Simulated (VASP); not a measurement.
# TiAl3 (R3m) in VASP: notebook

TiAl3 is run at these levels: PBEsol; tasks: single point.

All numbers are computed with VASP 6.6.1; they aren't measurements. Logs are shortened: lines on timing, memory, paths and dates and some standing lists are left out, and cuts for length are marked.

## 1. The cell of the first run

It takes space group R3m (No. 160, trigonal). The conventional cell has a = 5.584 Å, b = 5.584 Å, c = 6.839 Å, α = 90.00°, β = 90.00°, γ = 120.00°. Ti (site symmetry 3m) has 12 Al at 2.63 to 2.96 Å within 3.5 Å. Al (site symmetry m) has 4 Ti at 2.63 to 2.96 Å and 8 Al at 2.79 Å within 3.5 Å.

## 2. Single point, PBEsol (atom 1 (Ti) moved -0.200 Å along Cartesian [1 1 1])

Contents of INCAR:

```
  ALGO = Fast
  EDIFF = 1E-6
  ENCUT = 520
  GGA = PS
  ISIF = 2
  ISMEAR = 0
  LASPH = True
  LCHARG = False
  LREAL = False
  LWAVE = False
  NBANDS = 18
  NELM = 80
  PREC = Accurate
  SIGMA = 0.15
```

Contents of KPOINTS:

```
k-points
0
Gamma
  12 12 12
```

Contents of POSCAR:

```
TiAl3
1.0
    3.9483448106      0.0000000000      0.0000000000
    0.0000000000      3.9483448106      0.0000000000
    0.0000000000      0.0000000000      3.9483448106
Ti Al
1 3
Direct
   -0.0292451798     -0.0292451798     -0.0292451798
    0.5000000000      0.5000000000      0.0000000000
    0.5000000000      0.0000000000      0.5000000000
    0.0000000000      0.5000000000      0.5000000000
```

Potentials or basis: VASP PAW PBE potentials, release 64 (Ti_sv, Al).

Command:

```bash
cat potpaw_PBE.64/Ti_sv/POTCAR potpaw_PBE.64/Al/POTCAR > POTCAR
mpirun -np 1 vasp_std > vasp.out
```

OUTCAR:

```text
EDIFF = 1E-6
   ENCUT = 520
   GGA = PS
   ISIF = 2
   ISMEAR = 0
   LASPH = True
   LREAL = False
   NELM = 80
   PREC = Accurate

 ion  position               nearest neighbor table
   1  0.971  0.971  0.971-   2 2.63   3 2.63   4 2.63   4 2.80   3 2.80   4 2.80   2 2.80   3 2.80
                             2 2.80   3 2.96   4 2.96   2 2.96
   2  0.500  0.500  0.000-   1 2.63   3 2.79   4 2.79   3 2.79   4 2.79   3 2.79   3 2.79   4 2.79
                             4 2.79   1 2.80   1 2.80   1 2.96
   3  0.500  0.000  0.500-   1 2.63   2 2.79   4 2.79   2 2.79   2 2.79   4 2.79   2 2.79   4 2.79
                             4 2.79   1 2.80   1 2.80   1 2.96
   4  0.000  0.500  0.500-   1 2.63   2 2.79   3 2.79   2 2.79   3 2.79   2 2.79   3 2.79   2 2.79
                             3 2.79   1 2.80   1 2.80   1 2.96

  LATTYP: Found a simple cubic cell.
 ALAT       =     3.9483448106

  Lattice vectors:

 A1 = (   3.9483448106,   0.0000000000,   0.0000000000)
 A2 = (   0.0000000000,   3.9483448106,   0.0000000000)
 A3 = (   0.0000000000,   0.0000000000,   3.9483448106)

Analysis of symmetry for initial positions (statically):
=====================================================================
 Subroutine PRICEL returns:
 Original cell was already a primitive cell.

 Routine SETGRP: Setting up the symmetry group for a
 simple cubic supercell.

 Subroutine GETGRP returns: Found  6 space group operations
 (whereof  6 operations were pure point group operations)
 out of a pool of 48 trial point group operations.

The static configuration has the point symmetry C_3v.

Analysis of symmetry for dynamics (positions and initial velocities):
=====================================================================
 Subroutine PRICEL returns:
 Original cell was already a primitive cell.

 Routine SETGRP: Setting up the symmetry group for a
 simple cubic supercell.

 Subroutine GETGRP returns: Found  6 space group operations
 (whereof  6 operations were pure point group operations)
 out of a pool of 48 trial point group operations.

The dynamic configuration has the point symmetry C_3v.

 Subroutine INISYM returns: Found  6 space group operations
 (whereof  6 operations are pure point group operations),
 and found     1 'primitive' translations

----------------------------------------------------------------------------------------

                                     Primitive cell

  volume of cell :      61.5524

  direct lattice vectors                    reciprocal lattice vectors
[... 96 lines left out ...]
   NFREE  =      0    steps in history (QN), initial steepest desc. (CG)
   ISIF   =      2    stress and relaxation
   ISYM   =      2    0-nonsym 1-usesym 2-fastsym
   POTIM  = 0.5000    time-step for ionic-motion
   TEBEG  =    0.0;   TEEND  =   0.0 temperature during run
   PSTRESS=    0.0 pullay stress
   NELECT =      21.0000    total number of electrons
   NUPDOWN=      -1.0000    fix difference up-down
   EMIN   =  10.00;   EMAX   =-10.00  energy-range for DOS
   EFERMI =   0.00;   METHOD = LEGACY
   ISMEAR =     0;   SIGMA  =   0.15  broadening in eV -4-tet -1-fermi 0-gaus
   EFERMI_NEDOS =   21; number of points for ismear=-14 and -15
   IALGO  =     68    algorithm
   IMIX   =      4    mixing-type and parameters
     AMIX     =   0.40;   BMIX     =  1.00
     AMIX_MAG =   1.60;   BMIX_MAG =  1.00
  volume/ion in A,a.u.               =      15.39       103.84
  Fermi-wavevector in a.u.,A,eV,Ry     =   1.143930  2.161715 17.804261  1.308576
  Thomas-Fermi vector in A             =   2.280624
   LORBIT       =      0    0 simple, 1 ext, 2 COOP (PROOUT), +10 PAW based schemes
   GGA     = PS    functional components
   LHFCALC =     F    Hartree Fock is set to
   AEXX    =    0.0000 exact exchange contribution
   IVDW    =     0    specifies the selected vdW correction
   LEPSILON=     F    determine dielectric tensor
   LRPA    =     F    only Hartree local field effects (RPA)
 non-spin polarized calculation
 RMM-DIIS sequential band-by-band and
 Gauss-broadening in eV      SIGMA  =   0.15
  energy-cutoff  :      520.00
  volume of cell :       61.55
 maximum number of plane-waves:      1683
 NGX is ok and might be reduce to    30

 number of electron      21.0000000 magnetization

 Free energy of the ion-electron system (eV)
  ---------------------------------------------------
  ext. energy  EPLUGINS =         0.00000000
  ---------------------------------------------------
  free energy    TOTEN  =       -21.94330445 eV

  energy without entropy =      -21.91493468  energy(sigma->0) =      -21.92911956

 E-fermi :   9.0854     XC(G=0): -10.9306

 val. band max:        9.0835163594   @ k =  -0.0833   0.1667   0.1667
 cond. band min:       9.0995343086   @ k =   0.1667   0.1667   0.0833
 fundamental gap:      0.0160179492
 Fermi energy:         9.0853780459

 k-point     1 :       0.0000    0.0000    0.0000
  band No.  band energies     occupation
      1     -47.5727      2.00000
      2     -23.9942      2.00000
      3     -23.9833      2.00000
      4     -23.9833      2.00000
      5      -1.7471      2.00000
      6       5.9423      2.00000
[... 481 lines left out ...]
      5      -0.4366      2.00000
      6       2.7018      2.00000
[... 10 lines left out ...]
     17      13.4993      0.00000
     18      14.4966      0.00000

 [... further k-points ...]

------------------------ aborting loop because EDIFF is reached ----------------------------------------

  FORCE on cell =-STRESS in cart. coord.  units (eV):
  Direction    XX          YY          ZZ          XY          YZ          ZX
  --------------------------------------------------------------------------------------
  -------------------------------------------------------------------------------------
  Total        0.5435577      0.5435577      0.5435577      0.2452031      0.2452031      0.2452031
  in kB       14.1485205     14.1485205     14.1485205      6.3825066      6.3825066      6.3825066
  external PRESSURE =      14.1485205 kB  Pullay stress =       0.0000000 kB

 VOLUME and BASIS-vectors are now :
 -----------------------------------------------------------------------------
  energy-cutoff  :      520.00
  volume of cell :       61.55
      direct lattice vectors                 reciprocal lattice vectors
     3.948344811  0.000000000  0.000000000     0.253270686  0.000000000  0.000000000
     0.000000000  3.948344811  0.000000000     0.000000000  0.253270686  0.000000000
     0.000000000  0.000000000  3.948344811     0.000000000  0.000000000  0.253270686

 POSITION                                       TOTAL-FORCE (eV/Angst)
 -----------------------------------------------------------------------------------
      3.83287      3.83287      3.83287         1.113442      1.113442      1.113442
      1.97417      1.97417      0.00000        -0.501590     -0.501590     -0.110262
      1.97417      0.00000      1.97417        -0.501590     -0.110262     -0.501590
      0.00000      1.97417      1.97417        -0.110262     -0.501590     -0.501590
 -----------------------------------------------------------------------------------
    total drift:                                0.002571      0.002571      0.002575

  FREE ENERGIE OF THE ION-ELECTRON SYSTEM (eV)
  ---------------------------------------------------
  free  energy   TOTEN  =       -21.9433044463 eV

  energy  without entropy=      -21.9149346768  energy(sigma->0) =      -21.92911956
```

OSZICAR:

```text
N       E                     dE             d eps       ncg     rms          rms(c)
DAV:   1     0.119039008777E+03    0.11904E+03   -0.86901E+03  6804   0.109E+03
DAV:   2    -0.136902262047E+02   -0.13273E+03   -0.12887E+03  6906   0.293E+02
DAV:   3    -0.236900054042E+02   -0.99998E+01   -0.98229E+01 11680   0.680E+01
[... 17 lines left out ...]
RMM:  21    -0.219432980215E+02   -0.44387E-05   -0.51340E-05 10559   0.437E-02    0.119E-02
RMM:  22    -0.219433007995E+02   -0.27781E-05   -0.29797E-05 10013   0.303E-02    0.768E-03
RMM:  23    -0.219433027108E+02   -0.19113E-05   -0.20021E-05  9301   0.226E-02    0.714E-03
RMM:  24    -0.219433036576E+02   -0.94673E-06   -0.12984E-05  8869   0.169E-02    0.752E-03
RMM:  25    -0.219433044463E+02   -0.78876E-06   -0.91678E-06  8356   0.141E-02
   1 F= -.21943304E+02 E0= -.21929120E+02  d E =-.283698E-01
```

Wall time 5.1 min (1 thread of Intel Xeon Platinum 8375C at 2.90GHz (Ice Lake), shared host); peak memory 0.31 GiB.

Results:

```
Free energy            : -21.9433 eV
Pressure               : 1.4 GPa
Largest force          : 1.929 eV/Å
Band gap on the k mesh : zero (an odd number of electrons rules out a gap without spin polarisation)
```

Forces in eV/Å, atoms in the order of the input:
```
Ti   1.113  1.113  1.113
Al  -0.502 -0.502 -0.110
Al  -0.502 -0.110 -0.502
Al  -0.110 -0.502 -0.502
```

Caveat: the cell differs from its parent crystal (atom 1 (Ti) moved -0.200 Å along Cartesian [1 1 1]); the PAW data sets were made with another functional, which shifts forces and pressure a little.

## 3. Single point, PBEsol (atom 1 (Ti) moved +0.150 Å along Cartesian [1 1 1])

Contents of INCAR:

```
ALGO = Fast
EDIFF = 1E-6
ENCUT = 520
GGA = PS
ISIF = 2
ISMEAR = 0
LASPH = True
LCHARG = True
LELF = True
LREAL = False
LVHAR = True
LWAVE = False
NBANDS = 18
NELM = 100
PREC = Accurate
SIGMA = 0.15
```

KPOINTS is that of step 2.

POSCAR, as its differences from that of step 2:

```diff
@@ -8,3 +8,3 @@
 Direct
-   -0.0292451798     -0.0292451798     -0.0292451798
+    0.0219338848      0.0219338848      0.0219338848
     0.5000000000      0.5000000000      0.0000000000
```

Potentials or basis: VASP PAW PBE potentials, release 64 (Ti_sv, Al).

Command:

```bash
cat potpaw_PBE.64/Ti_sv/POTCAR potpaw_PBE.64/Al/POTCAR > POTCAR
mpirun -np 1 vasp_std > vasp.out
```

Run time: 5.4 min. Hardware: 1 thread of Intel Xeon Platinum 8375C at 2.90GHz (Ice Lake), shared host; peak memory 0.31 GiB.

The run converged. Its results:

```yaml
Free_energy: -22.0268 eV
Pressure: 0.9 GPa
Largest_force: 1.421 eV/Å
Band_gap_on_the_k_mesh: zero (an odd number of electrons rules out a gap without spin polarisation)
```

Forces on the atoms (eV/Å):
```
Ti  -0.821 -0.821 -0.821
Al   0.368  0.368  0.085
Al   0.368  0.085  0.368
Al   0.085  0.368  0.368
```

Stress tensor (GPa, compression positive):
```
0.89 0.36 0.36
0.36 0.89 0.36
0.36 0.36 0.89
```

Levels at points of the mesh, in eV from the Fermi level:
```csv
k point,band 6,band 7,band 8,band 9,band 10,band 11,band 12,band 13,band 14,band 15
"(0.00, 0.00, 0.00)",-3.14,-3.14,-2.16,-2.14,-2.14,0.15,0.15,0.18,0.69,4.08
"(0.50, 0.00, 0.00)",-8.01,-2.27,-2.27,-2.22,0.29,0.76,0.84,0.90,1.09,1.32
"(0.50, 0.50, 0.00)",-6.14,-6.14,-5.05,-1.27,-1.27,0.58,0.85,1.15,1.17,3.55
"(0.50, 0.50, 0.50)",-5.17,-5.17,-4.95,-3.51,-3.51,-3.49,0.19,1.21,1.21,2.81
```

Caveat: the cell differs from its parent crystal (atom 1 (Ti) moved +0.150 Å along Cartesian [1 1 1]); the PAW data sets were made with another functional, which shifts forces and pressure a little.
